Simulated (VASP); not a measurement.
## YP: single point with LDA

YP:

```xyz
2
Lattice="3.4761 0.0000 0.0000 0.0000 3.4761 0.0000 0.0000 0.0000 3.4761" Properties=species:S:1:pos:R:3 pbc="T T T"
Y     0.0000    0.0000    0.0000
P     1.7380    1.7380    1.7380
```

```json
{
 "Program": "VASP 6.6.1",
 "Task": "single point",
 "Functional": "LDA",
 "Potentials or basis": "VASP PAW LDA potentials, release 64 (Y_sv, P)",
 "Cutoff": "500 eV",
 "k mesh": "8 × 8 × 8",
 "Occupations": "fermi-dirac, width 0.02 eV",
 "Spin": "no spin polarisation",
 "Dipole correction": "no",
 "Further INCAR settings": "ALGO = Normal; EDIFF = 1e-06; NBANDS = 15"
}
```

| Item | Value |
| --- | --- |
| Pressure | -5.5 GPa |
| Band gap on the k mesh | zero (bands 8 and 9 overlap by 0.64 eV) |

Levels at points of the mesh, in eV from the Fermi level:
```
           k point  band 5  band 6  band 7  band 8  band 9  band 10  band 11  band 12
(0.00, 0.00, 0.00)  -11.10   -0.86   -0.86    0.26    0.26     0.26     4.00     4.00
(0.50, 0.00, 0.00)   -9.45   -5.26   -0.90   -0.90    0.23     4.54     5.08     5.36
(0.50, 0.50, 0.00)   -9.35   -2.93   -2.93   -0.67    1.24     2.02     2.02     2.94
(0.50, 0.50, 0.50)   -7.97   -4.19   -4.19   -4.19    4.17     4.17     4.17     6.01
```

It took 28 s on 1 thread of Intel Xeon 8481C, with other jobs on the host, peak memory 0.17 GiB.

Caveat: the cell stands under tension; the structure was generated, so it needn't be the stable form of YP.
